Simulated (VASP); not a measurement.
TmIn, 2 atoms in the cell. It takes space group Pm-3m (No. 221, cubic). The conventional cell has a = 3.739 Å, b = 3.739 Å, c = 3.739 Å, α = 90.00°, β = 90.00°, γ = 90.00°. Within 4.3 Å of Tm (site symmetry m-3m) lie 8 In at 3.24 Å and 6 Tm at 3.74 Å. In (site symmetry m-3m) has 8 Tm at 3.24 Å and 6 In at 3.74 Å within 4.3 Å. 

* Program: VASP 6.6.1
* Task: single point
* Functional: PBEsol
* Potentials or basis: VASP PAW PBE potentials, release 64 (Tm, In_d)
* Cutoff: 600 eV
* k mesh: 6 × 6 × 6
* Occupations: fermi-dirac, width 0.15 eV
* Spin: collinear spin, ferromagnetic start
* Starting moments: [2.0, 0.0] μB
* Dipole correction: no
* Further INCAR settings: ALGO = Normal; EDIFF = 1e-06; NBANDS = 29

Potentials or basis: VASP PAW PBE potentials, release 64 (Tm, In_d).

The run is started by

```console
$ cat potpaw_PBE.64/Tm/POTCAR potpaw_PBE.64/In_d/POTCAR > POTCAR
$ mpirun -np 1 vasp_std > vasp.out
```

Hardware: 1 thread of Intel(R) Xeon(R) Processor (Emerald Rapids), with other jobs on the host.

Estimate the wall time of this run.

Run time: 2.4 min on 1 thread of Intel(R) Xeon(R) Processor (Emerald Rapids), with other jobs on the host, peak memory 0.24 GiB. Counts: scf iterations 18, k points 20.
